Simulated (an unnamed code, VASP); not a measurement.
Two plane-wave programs on P

```xyz
4
Lattice="1.6703 -5.0728 0.0000 1.6703 5.0728 0.0000 0.0000 0.0000 4.1415" Properties=species:S:1:pos:R:3 pbc="T T T"
P     1.6703    3.9882    3.8468
P     1.6703   -1.0846    2.3654
P     1.6703   -3.9882    0.2947
P     1.6703    1.0846    1.7761
```

Alike in both runs: task relaxation of cell and atoms; functional PBE; dispersion D3(BJ); k mesh 14 × 14 × 10; occupations gaussian, width 0.1 eV; no spin polarisation.

|  | VASP | unnamed code |
| --- | --- | --- |
| version | VASP 6.6.1 | unnamed code |
| potentials or method | VASP PAW PBE potentials, release 64 (P) | scalar-relativistic, plane waves, PAW |
| plane-wave cutoff (eV) | 600 | 420 |
| valence electrons in the cell | 20 | 20 |

The unnamed code gave:

| Item | Value |
| --- | --- |
| gap on the k mesh at the Fermi level, each at its own relaxed structure (eV) | none |
| relaxed volume (Å³/atom) | 17.64 |
| relaxed length of the cell vector where the two differ most in proportion (Å) | 4.167 |

Question: What did VASP give for the same quantities?

Answer: gap on the k mesh at the Fermi level, each at its own relaxed structure (eV): none; relaxed volume (Å³/atom): 17.66; relaxed length of the cell vector where the two differ most in proportion (Å): 4.175.

A gap of «none» marks a metal or a gap that the smearing closes.

Run times:

|  | VASP | unnamed code |
| --- | --- | --- |
| wall time | not given | 137 s |
| run on | 1 core | 1 thread |
| processor | Intel Xeon 8259CL | Intel Xeon Platinum 8375C (Ice Lake) |
| launch command | `mpirun -np 1 vasp_std > vasp.out` | `dft run input.yaml --threads 1 --pin off --max-ram 2560MiB --backend cpu --events-out ev --progress --plain --runs-dir out` |

Each time is that of a single run on a shared host, so it is rough. The unnamed code's time covers its whole relaxation, of 7 steps. The unnamed code was a development build. These times show the scale of the cost.
